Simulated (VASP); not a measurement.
# SnSe in VASP: settings compared, part 2 of 2

VASP 6.6.1. The steps go on from the part before.

## Step 3: Single point, r2SCAN-based global hybrid with 50 % exact exchange

POSCAR reads:

```
SnSe
1.0
    4.2853274191      0.0000000000      0.0000000000
    0.0000000000      4.2853274191      0.0000000000
    0.0000000000      0.0000000000     10.9906921300
Sn Se
2 2
Direct
    0.0000000000      0.5000000000      0.6277708900
    0.5000000000      0.0000000000      0.3722291100
    0.0000000000      0.5000000000      0.3839605100
    0.5000000000      0.0000000000      0.6160394900
```

INCAR.step1 reads:

```
SYSTEM = SnSe
PREC     = Accurate       ! precision mode
ENCUT    = 520            ! plane-wave cutoff, eV
EDIFF    = 1E-5           ! SCF threshold, eV
ISMEAR   = -1             ! smearing method
SIGMA    = 0.05           ! smearing width, eV
LREAL    = .False.        ! projectors in reciprocal space
LASPH    = .True.         ! aspherical terms in the spheres
NELM     = 100            ! most SCF steps
ALGO     = Normal         ! electronic algorithm
ISIF     = 2              ! what is computed and relaxed
LWAVE    = .True.         ! write WAVECAR
GGA      = PE             ! functional
NBANDS   = 28             ! bands
KPAR     = 2
```

INCAR.step2 reads:

```
SYSTEM = SnSe
PREC     = Accurate       ! precision mode
ENCUT    = 520            ! plane-wave cutoff, eV
EDIFF    = 1E-7           ! SCF threshold, eV
ISMEAR   = -1             ! smearing method
SIGMA    = 0.05           ! smearing width, eV
LREAL    = .False.        ! projectors in reciprocal space
LASPH    = .True.         ! aspherical terms in the spheres
NELM     = 100            ! most SCF steps
ALGO     = Normal         ! electronic algorithm
ISIF     = 2              ! what is computed and relaxed
LWAVE    = .False.        ! write WAVECAR
LCHARG   = .True.         ! write CHGCAR
METAGGA  = R2SCAN         ! meta-GGA
LHFCALC  = .True.         ! exact exchange
AEXX     = 0.5            ! exact-exchange fraction
LMIXTAU  = .True.       
PRECFOCK = Normal       
LVHAR    = .True.       
ISTART   = 1            
NBANDS   = 28             ! bands
KPAR     = 2
```

KPOINTS reads:

```
Automatic mesh
0
Gamma
  4 4 2
  0 0 0
```

Potentials or basis: VASP PAW PBE potentials, release 64 (Sn_d, Se).

On the command line:

```sh
$ cat potpaw_PBE.64/Sn_d/POTCAR potpaw_PBE.64/Se/POTCAR > POTCAR
$ cp INCAR.step1 INCAR
$ mpirun -np 2 vasp_std > vasp.out
$ cp INCAR.step2 INCAR
$ mpirun -np 2 vasp_std > vasp.out
```

OUTCAR:

```text
SYSTEM = SnSe
   PREC = Accurate
   ENCUT = 520
   EDIFF = 1E-7
   ISMEAR = -1
   LREAL = .False.
   LASPH = .True.
   NELM = 100
   ISIF = 2
   METAGGA = R2SCAN
   LHFCALC = .True.
   AEXX = 0.5
   PRECFOCK = Normal
   ISTART = 1

 ion  position               nearest neighbor table
   1  0.000  0.500  0.628-   3 2.68   4 3.03   4 3.03   4 3.03   4 3.03
   2  0.500  0.000  0.372-   4 2.68   3 3.03   3 3.03   3 3.03   3 3.03
   3  0.000  0.500  0.384-   1 2.68   2 3.03   2 3.03   2 3.03   2 3.03
   4  0.500  0.000  0.616-   2 2.68   1 3.03   1 3.03   1 3.03   1 3.03

  LATTYP: Found a simple tetragonal cell.
 ALAT       =     4.2853274191
 C/A-ratio  =     2.5647263453

  Lattice vectors:

 A1 = (   4.2853274191,   0.0000000000,   0.0000000000)
 A2 = (   0.0000000000,   4.2853274191,   0.0000000000)
 A3 = (   0.0000000000,   0.0000000000,  10.9906921300)

Analysis of symmetry for initial positions (statically):
=====================================================================
 Subroutine PRICEL returns:
 Original cell was already a primitive cell.

[... 167 lines left out ...]

  energy without entropy =      -59.40399561  energy(sigma->0) =      -59.40399561

 E-fermi :   0.2616     XC(G=0):  -3.5374

 val. band max:       -0.8750173733   @ k =   0.5000   0.0000   0.0000
 cond. band min:       3.1798516844   @ k =   0.5000   0.0000   0.0000
 fundamental gap:      4.0548690576
 Fermi energy:         0.2616349579

 k-point     1 :       0.0000    0.0000    0.0000
  band No.  band energies     occupation
      1     -26.5750      2.00000
      2     -26.5684      2.00000
      3     -26.5672      2.00000
      4     -26.5615      2.00000
      5     -26.5314      2.00000
      6     -26.4975      2.00000
[... 361 lines left out ...]
     27       9.2472      0.00000
     28       9.2472      0.00000

------------------------ aborting loop because EDIFF is reached ----------------------------------------

  FORCE on cell =-STRESS in cart. coord.  units (eV):
  Direction    XX          YY          ZZ          XY          YZ          ZX
  --------------------------------------------------------------------------------------
  -------------------------------------------------------------------------------------
  Total       -0.8051992     -0.8051992     -2.0345820      0.0000000      0.0000000      0.0000000
  in kB       -6.3917657     -6.3917657    -16.1507509      0.0000000      0.0000000      0.0000000
  external PRESSURE =      -9.6447607 kB  Pullay stress =       0.0000000 kB

 VOLUME and BASIS-vectors are now :
 -----------------------------------------------------------------------------
  energy-cutoff  :      520.00
  volume of cell :      201.83
      direct lattice vectors                 reciprocal lattice vectors
     4.285327419  0.000000000  0.000000000     0.233354398  0.000000000  0.000000000
     0.000000000  4.285327419  0.000000000     0.000000000  0.233354398  0.000000000
     0.000000000  0.000000000 10.990692130     0.000000000  0.000000000  0.090986081

 POSITION                                       TOTAL-FORCE (eV/Angst)
 -----------------------------------------------------------------------------------
      0.00000      2.14266      6.89964        -0.000000      0.000000     -0.280070
      2.14266      0.00000      4.09106         0.000000      0.000000      0.280070
      0.00000      2.14266      4.21999        -0.000000      0.000000      0.436516
      2.14266      0.00000      6.77070        -0.000000      0.000000     -0.436516
 -----------------------------------------------------------------------------------
    total drift:                                0.000000     -0.000000     -0.000000

  FREE ENERGIE OF THE ION-ELECTRON SYSTEM (eV)
  ---------------------------------------------------
  free  energy   TOTEN  =       -59.4039956107 eV

  energy  without entropy=      -59.4039956106  energy(sigma->0) =      -59.40399561
```

Wall time 47 min (2 MPI ranks of Intel Xeon Platinum 8488C (Sapphire Rapids), shared host); peak memory 0.4 GiB.

Results:

- Free energy: -59.4040 eV
- Largest force: 0.437 eV/Å
- Band gap on the k mesh: 4.05 eV

Forces in eV/Å, atoms in the order of the input:
```
Sn   0.000  0.000 -0.280
Sn   0.000  0.000  0.280
Se   0.000  0.000  0.437
Se   0.000  0.000 -0.437
```

Caveat: there is no dipole correction, which matters where the two faces differ; the PAW data sets were made with another functional, which shifts forces and pressure a little; spin-orbit coupling is left out, which moves the levels of the heavy elements.
